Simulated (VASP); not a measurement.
# Al25Cu (a cell with a defect) in VASP: single point with LDA

Aim: the single point of Al25Cu (a cell with a defect) with LDA.

Everything below comes from runs of VASP 6.6.1. Logs are shortened: lines on timing, memory, paths and dates and some standing lists are left out, and cuts for length are marked.

### 1 The cell of the first run

The cell holds a defect, 26 atoms: a = 8.449 Å, b = 8.449 Å, c = 8.449 Å, α = 60.00°, β = 60.00°, γ = 60.00°.

### 2 Single point, LDA

INCAR

```
SYSTEM = Al25Cu
PREC = Accurate ; ENCUT = 520
EDIFF = 1E-6 ; ISMEAR = 1
SIGMA = 0.1 ; LREAL = .False.
LASPH = .True. ; NELM = 120
ALGO = Normal ; ISIF = 2
LWAVE = .False. ; LCHARG = .True.
LELF = .True. ; LVHAR = .True.
NBANDS = 62 ; GGA_COMPAT = .False.
```

KPOINTS

```
regular mesh
0
Gamma
  4 4 4
  0 0 0
```

POSCAR

```
Al25Cu
1.0
    0.0000000000      5.9741154259      5.9741154259
    5.9741154259      0.0000000000      5.9741154259
    5.9741154259      5.9741154259      0.0000000000
Cu Al
1 25
Direct
    0.0000000000      0.0000000000      0.1666666667
    0.0000000000      0.0000000000      0.6666666667
    0.0094040915      0.3359005865     -0.0059856723
    0.0036167234      0.3299698979      0.3317526424
    0.0036167234      0.3299698979      0.6679940697
   -0.0036167234      0.6700301021      0.0015806910
   -0.0094040915      0.6640994135      0.3393190057
   -0.0036167234      0.6700301021      0.6653392636
    0.3359005865      0.0094040915     -0.0059856723
    0.3299698979      0.0036167234      0.3317526424
    0.3299698979      0.0036167234      0.6679940697
    0.3401740407      0.3401740407     -0.0054427331
    0.3428905993      0.3428905993      0.3237760674
    0.3401740407      0.3401740407      0.6584279851
    0.3143558010      0.6856441990      0.0021411474
    0.3143558010      0.6856441990      0.3311921860
    0.3312406987      0.6687593013      0.6666666667
    0.6700301021     -0.0036167234      0.0015806910
    0.6640994135     -0.0094040915      0.3393190057
    0.6700301021     -0.0036167234      0.6653392636
    0.6856441990      0.3143558010      0.0021411474
    0.6856441990      0.3143558010      0.3311921860
    0.6687593013      0.3312406987      0.6666666667
    0.6571094007      0.6571094007      0.0095572660
    0.6598259593      0.6598259593      0.3387760665
    0.6598259593      0.6598259593      0.6749053482
```

Potentials or basis: VASP PAW LDA potentials, release 64 (Cu, Al).

Command:

```bash
$ cat potpaw_LDA.64/Cu/POTCAR potpaw_LDA.64/Al/POTCAR > POTCAR
$ mpirun -np 1 vasp_std > vasp.out
```

OUTCAR:

```text
SYSTEM = Al25Cu
   PREC = Accurate
   ENCUT = 520
   EDIFF = 1E-6
   ISMEAR = 1
   LREAL = .False.
   LASPH = .True.
   NELM = 120
   ISIF = 2

 ion  position               nearest neighbor table
   1  0.000  0.000  0.167-   3 2.48   7 2.48   9 2.48  19 2.48  16 3.00  15 3.00  21 3.00  22 3.00

   2  0.000  0.000  0.667-  17 2.80  23 2.80  18 2.81   6 2.81  11 2.81   5 2.81   4 2.81  10 2.81
                            20 2.81   8 2.81
   3  0.009  0.336  0.994-   1 2.48   9 2.76  21 2.80  22 2.80   6 2.80   8 2.80   4 2.80   5 2.80
                            12 2.82  14 2.82  24 2.85
   4  0.004  0.330  0.332-  22 2.76  10 2.76   7 2.80   3 2.80   2 2.81  23 2.83   6 2.83   5 2.84
                            25 2.85  12 2.85  13 2.89
   5  0.004  0.330  0.668-  21 2.76  11 2.76   7 2.80   3 2.80   2 2.81  23 2.83   8 2.83   4 2.84
                            26 2.85  14 2.85  13 2.89
   6  0.996  0.670  0.002-  15 2.76  18 2.76   3 2.80   7 2.80   2 2.81  17 2.83   4 2.83   8 2.84
                            12 2.85  25 2.85  24 2.89
   7  0.991  0.664  0.339-   1 2.48  19 2.76  15 2.80  16 2.80   4 2.80   5 2.80   8 2.80   6 2.80
                            26 2.82  25 2.82  13 2.85
   8  0.996  0.670  0.665-  16 2.76  20 2.76   3 2.80   7 2.80   2 2.81  17 2.83   5 2.83   6 2.84
                            14 2.85  26 2.85  24 2.89
   9  0.336  0.009  0.994-   1 2.48   3 2.76  15 2.80  16 2.80  18 2.80  20 2.80  10 2.80  11 2.80
[... 21 lines left out ...]
  20  0.670  0.996  0.665-  22 2.76   8 2.76   9 2.80  19 2.80   2 2.81  23 2.83  11 2.83  18 2.84
                            14 2.85  26 2.85  24 2.89
  21  0.686  0.314  0.002-  18 2.76   5 2.76  22 2.78  19 2.80   3 2.80  13 2.81  24 2.81  23 2.84
                            12 2.85  26 2.85   1 3.00  15 3.14
  22  0.686  0.314  0.331-  20 2.76   4 2.76  21 2.78   3 2.80  19 2.80  24 2.81  13 2.81  23 2.84
                            14 2.85  25 2.85   1 3.00  16 3.14
  23  0.669  0.331  0.667-  26 2.77  25 2.77  12 2.77  14 2.77   2 2.80   5 2.83  18 2.83   4 2.83
                            20 2.83  21 2.84  22 2.84  17 2.85
  24  0.657  0.657  0.010-  25 2.80  26 2.80  21 2.81  22 2.81  15 2.81  16 2.81   3 2.85   9 2.85
                             6 2.89  18 2.89   8 2.89  20 2.89
  25  0.660  0.660  0.339-  17 2.77  23 2.77  24 2.80   7 2.82  19 2.82  26 2.84  10 2.85   4 2.85
                            22 2.85  16 2.85  18 2.85   6 2.85
  26  0.660  0.660  0.675-  17 2.77  23 2.77  24 2.80   7 2.82  19 2.82  25 2.84  11 2.85   5 2.85
                            21 2.85  15 2.85   8 2.85  20 2.85

  LATTYP: Found a face centered cubic cell.
 ALAT       =    11.9482308518

  Lattice vectors:

 A1 = (   0.0000000000,   5.9741154259,   5.9741154259)
 A2 = (   5.9741154259,   0.0000000000,   5.9741154259)
 A3 = (   5.9741154259,   5.9741154259,   0.0000000000)

Analysis of symmetry for initial positions (statically):
=====================================================================
 Subroutine PRICEL returns:
 Original cell was already a primitive cell.

 Routine SETGRP: Setting up the symmetry group for a
 face centered cubic supercell.

 Subroutine GETGRP returns: Found  8 space group operations
 (whereof  4 operations were pure point group operations)
 out of a pool of 48 trial point group operations.

The static configuration has the point symmetry C_2v.
 The point group associated with its full space group is D_2h.

Analysis of symmetry for dynamics (positions and initial velocities):
=====================================================================
 Subroutine PRICEL returns:
 Original cell was already a primitive cell.

 Routine SETGRP: Setting up the symmetry group for a
 face centered cubic supercell.

 Subroutine GETGRP returns: Found  8 space group operations
 (whereof  4 operations were pure point group operations)
 out of a pool of 48 trial point group operations.

The dynamic configuration has the point symmetry C_2v.
 The point group associated with its full space group is D_2h.

 Subroutine INISYM returns: Found  8 space group operations
 (whereof  4 operations are pure point group operations),
 and found     1 'primitive' translations

----------------------------------------------------------------------------------------

                                     Primitive cell

  volume of cell :     426.4330

  direct lattice vectors                    reciprocal lattice vectors
     0.000000000  5.974115426  5.974115426    -0.083694399  0.083694399  0.083694399
     5.974115426  0.000000000  5.974115426     0.083694399 -0.083694399  0.083694399
     5.974115426  5.974115426  0.000000000     0.083694399  0.083694399 -0.083694399

[... 71 lines left out ...]
    -0.020923600  0.020923600  0.020923600     0.250000000  0.000000000  0.000000000
     0.020923600 -0.020923600  0.020923600     0.000000000  0.250000000  0.000000000
     0.020923600  0.020923600 -0.020923600     0.000000000  0.000000000  0.250000000

  Length of vectors
     0.036240738  0.036240738  0.036240738

  Shift w.r.t. Gamma in fractional coordinates (k-lattice)
     0.000000000  0.000000000  0.000000000

 Subroutine IBZKPT returns following result:
 ===========================================

 Found     18 irreducible k-points:

 Following reciprocal coordinates:
            Coordinates               Weight
  0.000000  0.000000  0.000000      1.000000
  0.250000  0.000000  0.000000      4.000000
  0.000000  0.000000  0.250000      4.000000
  0.500000  0.000000  0.000000      2.000000
  0.000000  0.000000  0.500000      2.000000
  0.250000  0.250000  0.000000      2.000000
[... 10 lines left out ...]
 -0.250000  0.500000  0.250000      4.000000
  0.250000 -0.250000  0.500000      2.000000
   k-points           NKPTS =     18   k-points in BZ     NKDIM =     18   number of bands    NBANDS=     62
   number of dos      NEDOS =    301   number of ions     NIONS =     26
   total plane-waves  NPLWV = 262144
   dimension x,y,z NGX =    64 NGY =   64 NGZ =   64
   dimension x,y,z NGXF=   128 NGYF=  128 NGZF=  128
   ions per type =               1  25
   NGX,Y,Z   is equivalent  to a cutoff of  12.59, 12.59, 12.59 a.u.
   NGXF,Y,Z  is equivalent  to a cutoff of  25.19, 25.19, 25.19 a.u.
 SYSTEM =  Al25Cu
   PREC   = accura    normal or accurate (medium, high low for compatibility)
   ISTART =      0    job   : 0-new  1-cont  2-samecut
   ICHARG =      2    charge: 1-file 2-atom 10-const
   ISPIN  =      1    spin polarized calculation?
   LNONCOLLINEAR =      F non collinear calculations
   LSORBIT =      F    spin-orbit coupling
   LASPH  =      T    aspherical Exc in radial PAW
   ENCUT  =  520.0 eV  38.22 Ry    6.18 a.u.  15.71 15.71 15.71*2*pi/ulx,y,z
   NELM   =    120;   NELMIN=  2; NELMDL= -5     # of ELM steps
   EDIFF  = 0.1E-05   stopping-criterion for ELM
   LREAL  =      F    real-space projection
   EDIFFG = 0.1E-04   stopping-criterion for IOM
   NSW    =      0    number of steps for IOM
   IBRION =     -1    ionic relax: 0-MD 1-quasi-New 2-CG
   NFREE  =      0    steps in history (QN), initial steepest desc. (CG)
   ISIF   =      2    stress and relaxation
   ISYM   =      2    0-nonsym 1-usesym 2-fastsym
   POTIM  = 0.5000    time-step for ionic-motion
   TEBEG  =    0.0;   TEEND  =   0.0 temperature during run
   PSTRESS=    0.0 pullay stress
   NELECT =      86.0000    total number of electrons
   NUPDOWN=      -1.0000    fix difference up-down
   EMIN   =  10.00;   EMAX   =-10.00  energy-range for DOS
   EFERMI =   0.00;   METHOD = LEGACY
   ISMEAR =     1;   SIGMA  =   0.10  broadening in eV -4-tet -1-fermi 0-gaus
   EFERMI_NEDOS =   21; number of points for ismear=-14 and -15
   IALGO  =     38    algorithm
   IMIX   =      4    mixing-type and parameters
     AMIX     =   0.40;   BMIX     =  1.00
     AMIX_MAG =   1.60;   BMIX_MAG =  1.00
  volume/ion in A,a.u.               =      16.40       110.68
  Fermi-wavevector in a.u.,A,eV,Ry     =   0.960043  1.814218 12.540254  0.921683
  Thomas-Fermi vector in A             =   2.089293
   LORBIT       =      0    0 simple, 1 ext, 2 COOP (PROOUT), +10 PAW based schemes
   GGA     = CA    functional components
   LHFCALC =     F    Hartree Fock is set to
   AEXX    =    0.0000 exact exchange contribution
   IVDW    =     0    specifies the selected vdW correction
   LEPSILON=     F    determine dielectric tensor
   LRPA    =     F    only Hartree local field effects (RPA)
 non-spin polarized calculation
 Methfessel and Paxton  Order N= 1 SIGMA  =   0.10
  energy-cutoff  :      520.00
  volume of cell :      426.43
 maximum number of plane-waves:     11575
 NGX is ok and might be reduce to    64
   NGX = 31   NGY = 31   NGZ = 31

 number of electron      86.0000001 magnetization

 Free energy of the ion-electron system (eV)
  ---------------------------------------------------
  ext. energy  EPLUGINS =         0.00000000
  ---------------------------------------------------
  free energy    TOTEN  =      -108.10274873 eV

  energy without entropy =     -108.09755131  energy(sigma->0) =     -108.10101626

 E-fermi :   7.6298     XC(G=0): -10.3726

 val. band max:        7.6285555307   @ k =   0.5000   0.0000   0.0000
 cond. band min:       7.6410285389   @ k =  -0.2500   0.5000   0.2500
 fundamental gap:      0.0124730082
 Fermi energy:         7.6297965891

 k-point     1 :       0.0000    0.0000    0.0000
  band No.  band energies     occupation
      1      -3.4290      2.00000
      2      -0.5869      2.00000
      3      -0.5561      2.00000
      4      -0.4795      2.00000
      5      -0.4639      2.00000
      6      -0.4529      2.00000
[... 1033 lines left out ...]
     54       9.7926      0.00000
     55       9.8090      0.00000
 [bands above 55 left out]

------------------------ aborting loop because EDIFF is reached ----------------------------------------

  FORCE on cell =-STRESS in cart. coord.  units (eV):
  Direction    XX          YY          ZZ          XY          YZ          ZX
  --------------------------------------------------------------------------------------
  -------------------------------------------------------------------------------------
  Total       -2.3589969     -2.3589969     -4.6347330      1.3627009      0.0000000      0.0000000
  in kB       -8.8631303     -8.8631303    -17.4134364      5.1198863      0.0000000      0.0000000
  external PRESSURE =     -11.7132323 kB  Pullay stress =       0.0000000 kB

 VOLUME and BASIS-vectors are now :
 -----------------------------------------------------------------------------
  energy-cutoff  :      520.00
  volume of cell :      426.43
      direct lattice vectors                 reciprocal lattice vectors
     0.000000000  5.974115426  5.974115426    -0.083694399  0.083694399  0.083694399
     5.974115426  0.000000000  5.974115426     0.083694399 -0.083694399  0.083694399
     5.974115426  5.974115426  0.000000000     0.083694399  0.083694399 -0.083694399

 POSITION                                       TOTAL-FORCE (eV/Angst)
 -----------------------------------------------------------------------------------
      0.99569      0.99569      0.00000        -0.000000     -0.000000      0.000000
      3.98274      3.98274      0.00000        -0.000000     -0.000000      0.000000
      7.94507      5.99454      2.06289         0.007930     -0.007930      0.025349
      3.95321      2.00354      1.99288         0.009409      0.002536     -0.000930
      5.96195      4.01228      1.99288        -0.002536     -0.009409     -0.000930
      4.01228      5.96195      9.95535        -0.009409     -0.002536      0.000930
[... 18 lines left out ...]
      5.96576      5.96576      7.88375         0.000599      0.000599     -0.002920
      7.97384      7.97384      7.88375        -0.000599     -0.000599     -0.002920
 -----------------------------------------------------------------------------------
    total drift:                               -0.000211     -0.000211      0.000000

  FREE ENERGIE OF THE ION-ELECTRON SYSTEM (eV)
  ---------------------------------------------------
  free  energy   TOTEN  =      -108.1027487281 eV

  energy  without entropy=     -108.0975513130  energy(sigma->0) =     -108.10101626
```

Wall time 37 min (1 thread of Oxide Virtual Turin-like, shared host); peak memory 0.59 GiB.

Results:

- Free energy: -108.1027 eV
- Pressure: -1.2 GPa
- Largest force: 0.028 eV/Å
- Band gap on the k mesh: zero (bands 43 and 44 overlap by 0.58 eV)

Forces in eV/Å, atoms in the order of the input:
```
Cu   0.000  0.000  0.000
Al   0.000  0.000  0.000
Al   0.008 -0.008  0.025
Al   0.009  0.003 -0.001
Al  -0.003 -0.009 -0.001
Al  -0.009 -0.003  0.001
Al  -0.008  0.008 -0.025
Al   0.003  0.009  0.001
Al  -0.008  0.008  0.025
Al   0.003  0.009 -0.001
Al  -0.009 -0.003 -0.001
Al  -0.001 -0.001  0.003
Al   0.000  0.000 -0.003
Al   0.001  0.001  0.003
Al  -0.007  0.005  0.000
Al  -0.005  0.007  0.000
Al  -0.011  0.011  0.000
Al  -0.003 -0.009  0.001
Al   0.008 -0.008 -0.025
Al   0.009  0.003  0.001
Al   0.005 -0.007  0.000
Al   0.007 -0.005  0.000
Al   0.011 -0.011  0.000
Al   0.000  0.000  0.003
Al   0.001  0.001 -0.003
Al  -0.001 -0.001 -0.003
```
